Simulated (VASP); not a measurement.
# P (Cmme) in VASP: a series of runs, part 2 of 2

VASP 6.6.1. The steps go on from the part before.

### Step 3. Relaxation of cell and atoms, PBE

The input, INCAR:

```
SYSTEM = P
PREC = Accurate
ENCUT = 600
EDIFF = 1E-6
ISMEAR = 0
SIGMA = 0.1
LREAL = .False.
LASPH = .True.
NELM = 60
ALGO = Normal
ISIF = 3
LWAVE = .False.
LCHARG = .False.
GGA = PE
IBRION = 2
NSW = 90
EDIFFG = -0.04
```

The input, KPOINTS:

```
Automatic mesh
0
Gamma
  6 6 6
  0 0 0
```

The input, POSCAR:

```
P
1.0
    1.9664915900     -3.4536998800      0.0000000000
    1.9664915900      3.4536998800      0.0000000000
    0.0000000000      0.0000000000      3.7240019200
P
4
Direct
    0.7500000000      0.2500000000      0.3554073800
    0.2500000000      0.7500000000      0.6445926200
    0.0000000000      0.0000000000      0.0000000000
    0.5000000000      0.5000000000      0.0000000000
```

Potentials or basis: VASP PAW PBE potentials, release 64 (P).

Command:

```sh
$ cat potpaw_PBE.64/P/POTCAR > POTCAR
$ mpirun -np 1 vasp_std > vasp.out
```

OUTCAR:

```text
SYSTEM = P
   PREC = Accurate
   ENCUT = 600
   EDIFF = 1E-6
   ISMEAR = 0
   LREAL = .False.
   LASPH = .True.
   NELM = 60
   ISIF = 3
   GGA = PE
   IBRION = 2
   NSW = 90
   EDIFFG = -0.04

 ion  position               nearest neighbor table
   1  0.750  0.250  0.355-   3 2.18   4 2.18   2 2.24   2 2.24   4 2.93   4 2.93   3 2.93   3 2.93
                             3 2.96   4 2.96
   2  0.250  0.750  0.645-   3 2.18   4 2.18   1 2.24   1 2.24   3 2.93   3 2.93   4 2.93   4 2.93
                             4 2.96   3 2.96
   3  0.000  0.000  0.000-   4 1.97   4 1.97   1 2.18   2 2.18   1 2.93   1 2.93   2 2.93   2 2.93
                             1 2.96   2 2.96
   4  0.500  0.500  0.000-   3 1.97   3 1.97   1 2.18   2 2.18   2 2.93   2 2.93   1 2.93   1 2.93
                             1 2.96   2 2.96

  LATTYP: Found a base centered orthorhombic cell.
 ALAT       =     3.9329831800
 B/A-ratio  =     1.7562749302
 C/A-ratio  =     0.9468644410

  Lattice vectors:

 A1 = (   1.9664915900,  -3.4536998800,   0.0000000000)
 A2 = (   1.9664915900,   3.4536998800,   0.0000000000)
 A3 = (   0.0000000000,   0.0000000000,   3.7240019200)

Analysis of symmetry for initial positions (statically):
[... 178 lines left out ...]
  free energy    TOTEN  =       -17.65906694 eV

  energy without entropy =      -17.65225230  energy(sigma->0) =      -17.65565962

------------------------ aborting loop because EDIFF is reached ----------------------------------------

  FORCE on cell =-STRESS in cart. coord.  units (eV):
  Direction    XX          YY          ZZ          XY          YZ          ZX
  --------------------------------------------------------------------------------------
  -------------------------------------------------------------------------------------
  Total       23.5666395     11.5900084      6.0661914      0.0000000      0.0000000      0.0000000
  in kB      746.4344255    367.0943946    192.1366029      0.0000000      0.0000000      0.0000000
  external PRESSURE =     435.2218076 kB  Pullay stress =       0.0000000 kB
[... 920 lines left out ...]
      3      -2.0396      2.00000
      4       3.0582      2.00000
      5       4.9603      2.00000
      6       6.5262      2.00000
      7       6.9888      2.00000
      8       8.0385      2.00000
      9       9.2617      2.00000
     10       9.9760      2.00000
     11      11.7720      0.00000
     12      14.2707      0.00000
     13      14.4434      0.00000
     14      15.4978      0.00000

 [... further k-points ...]

[... ionic steps 4 to 17 ...]

--------------------------------------- Ionic step       18  -------------------------------------------

 number of electron      19.9999998 magnetization

------------------------ aborting loop because EDIFF is reached ----------------------------------------
[... 71 lines left out ...]
--------------------------------------- Ionic step       20  -------------------------------------------

 number of electron      20.0000000 magnetization

 Free energy of the ion-electron system (eV)
  ---------------------------------------------------
  ext. energy  EPLUGINS =         0.00000000
  ---------------------------------------------------
  free energy    TOTEN  =       -21.05715199 eV

  energy without entropy =      -21.05009464  energy(sigma->0) =      -21.05362332

 E-fermi :   9.7131     XC(G=0): -11.2927

 val. band max:        9.6806088108   @ k =   0.3333   0.1667   0.1667
 cond. band min:       9.7180875516   @ k =   0.3333   0.1667   0.3333
 fundamental gap:      0.0374787408
 Fermi energy:         9.7130591013
[... 439 lines left out ...]
  FREE ENERGIE OF THE ION-ELECTRON SYSTEM (eV)
  ---------------------------------------------------
  free  energy   TOTEN  =       -21.0571519916 eV

  energy  without entropy=      -21.0500946435  energy(sigma->0) =      -21.05362332

 reached required accuracy - stopping structural energy minimisation
```

CONTCAR:

```text
P
   1.00000000000000
     2.4631444941336480   -3.4238769802539513    0.0000000000000001
     2.4631444941336480    3.4238769802539513   -0.0000000000000001
     0.0000000000000000   -0.0000000000000000    3.4428582165519126
  P
     4
Direct
     0.7500000000000000    0.2500000000000000    0.5005697188604860
     0.2500000000000000    0.7500000000000000    0.4994302811395140
     0.0000000000000000    0.0000000000000000    0.0000000000000000
     0.5000000000000000    0.5000000000000000    0.0000000000000000

  0.00000000E+00  0.00000000E+00  0.00000000E+00
  0.00000000E+00  0.00000000E+00  0.00000000E+00
  0.00000000E+00  0.00000000E+00  0.00000000E+00
  0.00000000E+00  0.00000000E+00  0.00000000E+00
```

Run time: 4.1 min. Hardware: 1 thread of Intel Xeon Platinum 8488C (Sapphire Rapids), shared host; peak memory 0.19 GiB.

Results:

```yaml
Free_energy: -21.0572 eV
Relaxed_volume: 14.52 Å³/atom
Relaxed_cell: a = 4.218 Å, b = 4.218 Å, c = 3.443 Å, α = 90.00°, β = 90.00°, γ = 108.54°
Space_group_after_relaxing_to_0.1_Å: Pm-3m (No. 221)
Energy_gained_by_relaxing: 849.5 meV/atom
Ionic_steps: 20
Pressure_after_relaxing: 0.0 GPa
Largest_force_after_relaxing: 0.020 eV/Å
Band_gap_on_the_k_mesh: zero (bands 10 and 11 overlap by 3.12 eV)
```

Forces on the atoms (eV/Å):
```
P    0.000  0.000 -0.020
P    0.000  0.000  0.020
P    0.000  0.000  0.000
P    0.000  0.000  0.000
```

Stress tensor (GPa, compression positive):
```
-0.02  0.00  0.00
 0.00  0.19  0.00
 0.00  0.00 -0.03
```

Step by step:
```
step  energy change (eV)  largest force (eV/Å)  pressure (GPa)  volume (Å³)
   1              0.0000                1.8211           43.52        50.58
   2             -1.4541                0.7596          -12.66        79.46
   3             -2.0646                1.2610           -1.47        65.75
   4             -2.0654                1.2368           -2.15        66.23
   5             -2.2604                1.1796           -2.28        65.15
   6             -2.8160                0.9165           -2.44        61.74
   7             -2.4023                0.3908            9.64        54.19
   8             -2.9131                0.6222            0.63        58.96
   9             -3.0399                0.4908            1.02        58.44
  10             -3.1391                0.3165            2.62        57.04
  11             -3.1491                0.0664            1.37        57.53
  12             -3.2721                0.0294            0.85        57.91
  13             -3.3456                0.1499           -0.19        58.25
  14             -3.3557                0.4357           -0.78        58.74
  15             -3.3863                0.2884           -0.65        58.52
  16             -3.3869                0.3102           -0.70        58.56
  17             -3.3869                0.3016           -0.69        58.54
  18             -3.3938                0.2051           -0.10        58.17
  19             -3.3966                0.0913            0.66        57.75
  20             -3.3981                0.0198            0.05        58.07
```

Final structure:
```
P
1.0
     2.46314   -3.42388    0.00000
     2.46314    3.42388    0.00000
     0.00000    0.00000    3.44286
P
4
Direct
  0.75000 0.25000 0.50057
  0.25000 0.75000 0.49943
  0.00000 0.00000 0.00000
  0.50000 0.50000 0.00000
```

The gap in the log of VASP goes by the Fermi energy; the results here count the filled bands.